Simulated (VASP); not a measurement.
# SiO2 (P3_221) in VASP: single point with PBE

Aim: the single point of SiO2 with PBE.

All numbers are computed with VASP 6.6.1; they aren't measurements. Logs are shortened: lines on timing, memory, paths and dates and some standing lists are left out, and cuts for length are marked.

## 1. The cell of the first run

The structure is trigonal, space group P3_221 (No. 154). The conventional cell has a = 5.021 Å, b = 5.021 Å, c = 5.509 Å, α = 90.00°, β = 90.00°, γ = 120.00°. Si (site symmetry 2) has 4 O at 1.63 Å within 2.2 Å. O (site symmetry 1) has 2 Si at 1.63 Å within 2.2 Å.

## 2. Single point, PBE

File INCAR:

```
PREC = Accurate
ENCUT = 600
EDIFF = 1E-6
ISMEAR = -1
SIGMA = 0.01
LREAL = F
LASPH = T
NELM = 120
ALGO = Normal
ISIF = 2
LWAVE = F
LCHARG = F
GGA = PE
NBANDS = 34
GGA_COMPAT = F
```

File KPOINTS:

```
regular mesh
0
Gamma
  7 7 5
```

File POSCAR:

```
SiO2
1.0
    5.0208190287      0.0000000000      0.0000000000
   -2.5104095144      4.3481568267      0.0000000000
    0.0000000000      0.0000000000      5.5092742089
Si O
3 6
Direct
    0.0000000003      0.4764746701      0.3333333300
    0.5235253400      0.5235253398     -0.0000000001
    0.4764746701     -0.0000000001      0.6666666701
    0.1585800905      0.7441371901      0.5388505000
    0.5855571005      0.8414199100      0.8721838300
    0.2558628102      0.4144428999      0.2055171699
    0.4144429003      0.2558628100      0.7944828301
    0.8414199100      0.5855570996      0.1278161698
    0.7441371900      0.1585800897      0.4611495000
```

Potentials or basis: VASP PAW PBE potentials, release 64 (Si, O).

Started as:

```bash
> cat potpaw_PBE.64/Si/POTCAR potpaw_PBE.64/O/POTCAR > POTCAR
> mpirun -np 1 vasp_std > vasp.out
```

OUTCAR:

```text
PREC = Accurate
   ENCUT = 600
   EDIFF = 1E-6
   ISMEAR = -1
   LREAL = F
   LASPH = T
   NELM = 120
   ISIF = 2
   GGA = PE

 ion  position               nearest neighbor table
   1  0.000  0.476  0.333-   6 1.63   9 1.63   8 1.63   4 1.63   2 3.12   2 3.12   3 3.12   3 3.12

   2  0.524  0.524  1.000-   5 1.63   8 1.63   7 1.63   6 1.63   3 3.12   1 3.12   3 3.12   1 3.12

   3  0.476  1.000  0.667-   7 1.63   4 1.63   5 1.63   9 1.63   2 3.12   2 3.12   1 3.12   1 3.12

   4  0.159  0.744  0.539-   3 1.63   1 1.63
   5  0.586  0.841  0.872-   2 1.63   3 1.63
   6  0.256  0.414  0.206-   1 1.63   2 1.63
   7  0.414  0.256  0.794-   3 1.63   2 1.63
   8  0.841  0.586  0.128-   2 1.63   1 1.63
   9  0.744  0.159  0.461-   1 1.63   3 1.63

  LATTYP: Found a hexagonal cell.
 ALAT       =     5.0208190287
 C/A-ratio  =     1.0972859562

  Lattice vectors:

 A1 = (   5.0208190287,   0.0000000000,   0.0000000000)
 A2 = (  -2.5104095144,   4.3481568267,   0.0000000000)
 A3 = (   0.0000000000,   0.0000000000,   5.5092742089)

Analysis of symmetry for initial positions (statically):
=====================================================================
 Subroutine PRICEL returns:
 Original cell was already a primitive cell.

 Routine SETGRP: Setting up the symmetry group for a
 hexagonal supercell.

 Subroutine GETGRP returns: Found  6 space group operations
 (whereof  2 operations were pure point group operations)
 out of a pool of 24 trial point group operations.

The static configuration has the point symmetry C_2 .
 The point group associated with its full space group is D_3 .

Analysis of symmetry for dynamics (positions and initial velocities):
=====================================================================
 Subroutine PRICEL returns:
 Original cell was already a primitive cell.

 Routine SETGRP: Setting up the symmetry group for a
 hexagonal supercell.

 Subroutine GETGRP returns: Found  6 space group operations
 (whereof  2 operations were pure point group operations)
 out of a pool of 24 trial point group operations.

The dynamic configuration has the point symmetry C_2 .
 The point group associated with its full space group is D_3 .

 Subroutine INISYM returns: Found  6 space group operations
 (whereof  2 operations are pure point group operations),
 and found     1 'primitive' translations

----------------------------------------------------------------------------------------

                                     Primitive cell

  volume of cell :     120.2747

  direct lattice vectors                    reciprocal lattice vectors
     5.020819029  0.000000000  0.000000000     0.199170692  0.114991253  0.000000000
    -2.510409514  4.348156827  0.000000000     0.000000000  0.229982505  0.000000000
     0.000000000  0.000000000  5.509274209     0.000000000  0.000000000  0.181512113

  length of vectors
     5.020819029  5.020819029  5.509274209     0.229982505  0.229982505  0.181512113

  position of ions in fractional coordinates (direct lattice)
     0.000000000  0.476474670  0.333333330
     0.523525340  0.523525340  1.000000000
     0.476474670  1.000000000  0.666666670
     0.158580091  0.744137190  0.538850500
     0.585557100  0.841419910  0.872183830
     0.255862810  0.414442900  0.205517170
     0.414442900  0.255862810  0.794482830
     0.841419910  0.585557100  0.127816170
     0.744137190  0.158580090  0.461149500

  ion indices of the primitive-cell ions
   primitive index   ion index
                 1           1
                 2           2
                 3           3
                 4           4
                 5           5
                 6           6
                 7           7
                 8           8
                 9           9

----------------------------------------------------------------------------------------

 KPOINTS: regular mesh

Automatic generation of k-mesh.
 Grid dimensions read from file:
 generate k-points for:    7    7    5

 Generating k-lattice:

  Cartesian coordinates                     Fractional coordinates (reciprocal lattice)
     0.028452956  0.016427322  0.000000000     0.142857143  0.000000000  0.000000000
     0.000000000  0.032854644  0.000000000     0.000000000  0.142857143  0.000000000
     0.000000000  0.000000000  0.036302423     0.000000000  0.000000000  0.200000000

  Length of vectors
     0.032854644  0.032854644  0.036302423

  Shift w.r.t. Gamma in fractional coordinates (k-lattice)
     0.000000000  0.000000000  0.000000000

 Subroutine IBZKPT returns following result:
 ===========================================

 Found     32 irreducible k-points:

 Following reciprocal coordinates:
            Coordinates               Weight
  0.000000  0.000000  0.000000      1.000000
  0.142857 -0.000000  0.000000      6.000000
  0.285714  0.000000  0.000000      6.000000
  0.428571  0.000000  0.000000      6.000000
  0.142857  0.142857  0.000000      6.000000
  0.285714  0.142857  0.000000     12.000000
[... 16 lines left out ...]
  0.000000  0.142857  0.400000      6.000000
  0.285714  0.000000  0.400000      6.000000
 [... further k-points ...]
   k-points           NKPTS =     32   k-points in BZ     NKDIM =     32   number of bands    NBANDS=     34
   number of dos      NEDOS =    301   number of ions     NIONS =      9
   total plane-waves  NPLWV =  76800
   dimension x,y,z NGX =    40 NGY =   40 NGZ =   48
   dimension x,y,z NGXF=    80 NGYF=   80 NGZF=   96
   ions per type =               3   6
   NGX,Y,Z   is equivalent  to a cutoff of  13.24, 13.24, 14.48 a.u.
   NGXF,Y,Z  is equivalent  to a cutoff of  26.49, 26.49, 28.97 a.u.
 SYSTEM =  unknown system
   PREC   = accura    normal or accurate (medium, high low for compatibility)
   ISTART =      0    job   : 0-new  1-cont  2-samecut
   ICHARG =      2    charge: 1-file 2-atom 10-const
   ISPIN  =      1    spin polarized calculation?
   LNONCOLLINEAR =      F non collinear calculations
   LSORBIT =      F    spin-orbit coupling
   LASPH  =      T    aspherical Exc in radial PAW
   ENCUT  =  600.0 eV  44.10 Ry    6.64 a.u.  10.03 10.03 11.00*2*pi/ulx,y,z
   NELM   =    120;   NELMIN=  2; NELMDL= -5     # of ELM steps
   EDIFF  = 0.1E-05   stopping-criterion for ELM
   LREAL  =      F    real-space projection
   EDIFFG = 0.1E-04   stopping-criterion for IOM
   NSW    =      0    number of steps for IOM
   IBRION =     -1    ionic relax: 0-MD 1-quasi-New 2-CG
   NFREE  =      0    steps in history (QN), initial steepest desc. (CG)
   ISIF   =      2    stress and relaxation
   ISYM   =      2    0-nonsym 1-usesym 2-fastsym
   POTIM  = 0.5000    time-step for ionic-motion
   TEBEG  =    0.0;   TEEND  =   0.0 temperature during run
   PSTRESS=    0.0 pullay stress
   NELECT =      48.0000    total number of electrons
   NUPDOWN=      -1.0000    fix difference up-down
   EMIN   =  10.00;   EMAX   =-10.00  energy-range for DOS
   EFERMI =   0.00;   METHOD = LEGACY
   ISMEAR =    -1;   SIGMA  =   0.01  broadening in eV -4-tet -1-fermi 0-gaus
   EFERMI_NEDOS =   21; number of points for ismear=-14 and -15
   IALGO  =     38    algorithm
   IMIX   =      4    mixing-type and parameters
     AMIX     =   0.40;   BMIX     =  1.00
     AMIX_MAG =   1.60;   BMIX_MAG =  1.00
  volume/ion in A,a.u.               =      13.36        90.18
  Fermi-wavevector in a.u.,A,eV,Ry     =   1.205306  2.277697 19.766023  1.452762
  Thomas-Fermi vector in A             =   2.341006
   LORBIT       =      0    0 simple, 1 ext, 2 COOP (PROOUT), +10 PAW based schemes
   GGA     = PE    functional components
   LHFCALC =     F    Hartree Fock is set to
   AEXX    =    0.0000 exact exchange contribution
   IVDW    =     0    specifies the selected vdW correction
   LEPSILON=     F    determine dielectric tensor
   LRPA    =     F    only Hartree local field effects (RPA)
 non-spin polarized calculation
  energy-cutoff  :      600.00
  volume of cell :      120.27
 maximum number of plane-waves:      4034
   NGX = 21   NGY = 21   NGZ = 23

 number of electron      47.9999995 magnetization

 Free energy of the ion-electron system (eV)
  ---------------------------------------------------
  ext. energy  EPLUGINS =         0.00000000
  ---------------------------------------------------
  free energy    TOTEN  =       -71.16846319 eV

  energy without entropy =      -71.16846319  energy(sigma->0) =      -71.16846319

 E-fermi :   0.8330     XC(G=0):  -8.8977

 val. band max:        0.6242191924   @ k =   0.2857   0.2857   0.0000
 cond. band min:       6.3114163409   @ k =   0.0000   0.0000   0.0000
 fundamental gap:      5.6871971485
 Fermi energy:         0.8329656186

 k-point     1 :       0.0000    0.0000    0.0000
  band No.  band energies     occupation
      1     -18.6106      2.00000
      2     -17.1716      2.00000
      3     -17.1716      2.00000
      4     -16.5747      2.00000
      5     -16.5380      2.00000
      6     -16.5380      2.00000
[... 26 lines left out ...]
     33      13.2325      0.00000
     34      13.2401      0.00000

 k-point     2 :       0.1429   -0.0000    0.0000
  band No.  band energies     occupation
      1     -18.5548      2.00000
      2     -17.2398      2.00000
      3     -17.1652      2.00000
      4     -16.5839      2.00000
      5     -16.5479      2.00000
      6     -16.5420      2.00000
[... 26 lines left out ...]
     33      12.9443      0.00000
     34      13.1065      0.00000

 k-point     3 :       0.2857    0.0000    0.0000
  band No.  band energies     occupation
      1     -18.3996      2.00000
      2     -17.4303      2.00000
      3     -17.1502      2.00000
      4     -16.5980      2.00000
      5     -16.5657      2.00000
      6     -16.5536      2.00000
[... 26 lines left out ...]
     33      12.7387      0.00000
     34      13.0856      0.00000

 k-point     4 :       0.4286    0.0000    0.0000
  band No.  band energies     occupation
      1     -18.2031      2.00000
      2     -17.6600      2.00000
      3     -17.1376      2.00000
      4     -16.6040      2.00000
      5     -16.5771      2.00000
      6     -16.5653      2.00000
[... 26 lines left out ...]
     33      12.3398      0.00000
     34      12.8515      0.00000

 k-point     5 :       0.1429    0.1429    0.0000
  band No.  band energies     occupation
      1     -18.4485      2.00000
      2     -17.3677      2.00000
      3     -17.1583      2.00000
      4     -16.5945      2.00000
      5     -16.5637      2.00000
      6     -16.5472      2.00000
[... 621 lines left out ...]
 k-point    22 :       0.1429   -0.0000    0.4000
  band No.  band energies     occupation
      1     -18.2847      2.00000
      2     -17.9725      2.00000
      3     -16.6781      2.00000
      4     -16.5729      2.00000
      5     -16.5612      2.00000
      6     -16.5343      2.00000
[... 26 lines left out ...]
     33      12.4907      0.00000
     34      12.8896      0.00000

 k-point    23 :       0.0000    0.1429    0.4000
  band No.  band energies     occupation
      1     -18.2853      2.00000
      2     -17.9715      2.00000
      3     -16.6832      2.00000
      4     -16.5706      2.00000
      5     -16.5578      2.00000
      6     -16.5352      2.00000
[... 26 lines left out ...]
     33      12.5651      0.00000
     34      12.9566      0.00000

 k-point    24 :       0.2857    0.0000    0.4000
  band No.  band energies     occupation
      1     -18.1889      2.00000
      2     -17.8830      2.00000
      3     -16.9089      2.00000
      4     -16.5976      2.00000
      5     -16.5652      2.00000
      6     -16.5494      2.00000
[... 26 lines left out ...]
     33      12.4108      0.00000
     34      12.4619      0.00000

 [... further k-points ...]

------------------------ aborting loop because EDIFF is reached ----------------------------------------

  FORCE on cell =-STRESS in cart. coord.  units (eV):
  Direction    XX          YY          ZZ          XY          YZ          ZX
  --------------------------------------------------------------------------------------
  -------------------------------------------------------------------------------------
  Total       -0.1662702     -0.1662702     -0.1373904      0.0000000      0.0000000     -0.0000000
  in kB       -2.2148830     -2.2148830     -1.8301759      0.0000000      0.0000000     -0.0000000
  external PRESSURE =      -2.0866473 kB  Pullay stress =       0.0000000 kB

 VOLUME and BASIS-vectors are now :
 -----------------------------------------------------------------------------
  energy-cutoff  :      600.00
  volume of cell :      120.27
      direct lattice vectors                 reciprocal lattice vectors
     5.020819029  0.000000000  0.000000000     0.199170692  0.114991253  0.000000000
    -2.510409514  4.348156827  0.000000000     0.000000000  0.229982505  0.000000000
     0.000000000  0.000000000  5.509274209     0.000000000  0.000000000  0.181512113

 POSITION                                       TOTAL-FORCE (eV/Angst)
 -----------------------------------------------------------------------------------
     -1.19615      2.07179      1.83642         0.006364     -0.011022      0.000000
      1.31426      2.27637      5.50927         0.006364      0.011022      0.000000
     -0.11812      4.34816      3.67285        -0.012728     -0.000000      0.000000
     -1.07189      3.23563      2.96868         0.015692     -0.003773     -0.006597
      0.82767      3.65863      4.80510        -0.011114     -0.011703     -0.006597
      0.24422      1.80206      1.13225        -0.004578      0.015476     -0.006597
      1.43852      1.11253      4.37702         0.015692      0.003773      0.006597
      2.75463      2.54609      0.70417        -0.004578     -0.015476      0.006597
      3.33808      0.68953      2.54060        -0.011114      0.011703      0.006597
 -----------------------------------------------------------------------------------
    total drift:                                0.000048      0.000184     -0.000001

  FREE ENERGIE OF THE ION-ELECTRON SYSTEM (eV)
  ---------------------------------------------------
  free  energy   TOTEN  =       -71.1684631898 eV

  energy  without entropy=      -71.1684631898  energy(sigma->0) =      -71.16846319
```

Wall time 2.4 min (1 thread of Intel Xeon (Emerald Rapids), shared host); peak memory 0.31 GiB.

Results:

```yaml
Free_energy: -71.1685 eV
Pressure: -0.2 GPa
Largest_force: 0.017 eV/Å
Band_gap_on_the_k_mesh: 5.69 eV (least direct gap 6.01 eV)
```

Forces on the atoms (eV/Å):
```
Si   0.006 -0.011  0.000
Si   0.006  0.011  0.000
Si  -0.013  0.000  0.000
O    0.016 -0.004 -0.007
O   -0.011 -0.012 -0.007
O   -0.005  0.015 -0.007
O    0.016  0.004  0.007
O   -0.005 -0.015  0.007
O   -0.011  0.012  0.007
```

A k mesh can miss the band edges.
